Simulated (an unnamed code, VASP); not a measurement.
**One calculation of Pt, two programs**

The input INCAR:

```
SYSTEM = Pt
  PREC = Accurate
  ENCUT = 520
  EDIFF = 1E-6
  ISMEAR = 0
  SIGMA = 0.15
  LREAL = .FALSE.
  LASPH = .TRUE.
  NELM = 100
  ALGO = Fast
  ISIF = 2
  LWAVE = .FALSE.
  LCHARG = .FALSE.
  NBANDS = 11
```

Contents of KPOINTS:

```
Automatic mesh
0
G
  22 22 22
  0 0 0
```

File POSCAR:

```
Pt
1.0
    0.0000000000      2.0765625550      1.7794064534
    2.0765625550      0.0000000000      1.7794064534
    2.0765625550      2.0765625550      0.0000000000
Pt
1
Direct
    0.0000000000      0.0000000000      0.0000000000
```

Input for the unnamed code:

```yaml
crystal:
  lattice:
    - [0.0, 2.076562555, 1.7794064534]
    - [2.076562555, 0.0, 1.7794064534]
    - [2.076562555, 2.076562555, 0.0]
  atoms:
    - { symbol: Pt, position: [0.0, 0.0, 0.0] }
basis:
  ecutwfc: 420
kpoints:
  mp_grid: { grid: [22, 22, 22] }
hamiltonian:
  xc: lda
  pseudopotentials: { kind: paw, paw: { folder: soft_1 } }
scf:
  occupations: { method: gaussian, width: 0.15 }
output:
  forces: true
  stress: true
  eigenvalues: true
```

Alike in both runs: task single point; functional LDA; k mesh 22 × 22 × 22; occupations gaussian, width 0.15 eV; no spin polarisation.

|  | VASP | unnamed code |
| --- | --- | --- |
| version | VASP 6.6.1 | unnamed code |
| potentials or method | VASP PAW LDA potentials, release 64 (Pt), cutoff 520 eV | scalar-relativistic, plane waves, PAW |
| valence electrons in the cell | 10 | 18 |

|  | VASP | unnamed code | unnamed code less VASP |
| --- | --- | --- | --- |
| gap on the k mesh at the Fermi level (eV) | none | none | - |
| pressure (GPa) | -8.6 | -9.3 | -0.69 |
| traceless stress, the component that is largest in VASP (GPa) | 4.81 | 4.79 | -0.023 |

LDA's correlation is that of Perdew and Zunger in VASP and of Perdew and Wang (1992) in the unnamed code. A gap of «none» marks a metal or a gap that the smearing closes. VASP's potentials hold 10 valence electrons a cell and the unnamed code's 18, so a difference there can come from the potentials and not from the codes.

Neither program's run includes spin-orbit coupling.

Run times:

|  | unnamed code | VASP |
| --- | --- | --- |
| wall time | 5.4 s | not given |
| run on | 1 thread | 1 core |
| processor | Intel Xeon 6975P-C (Granite Rapids) | Intel Xeon 6975P-C |
| launch command | `dft run input.yaml --threads 1 --pin off --max-ram 2048MiB --backend cpu --events-out ev --progress --plain --runs-dir out` | `mpirun -np 1 vasp_std > vasp.out` |

Each time is that of a single run on a host shared with other jobs, which can slow it. A run may also have computed things that aren't shown. The unnamed code was a development build.
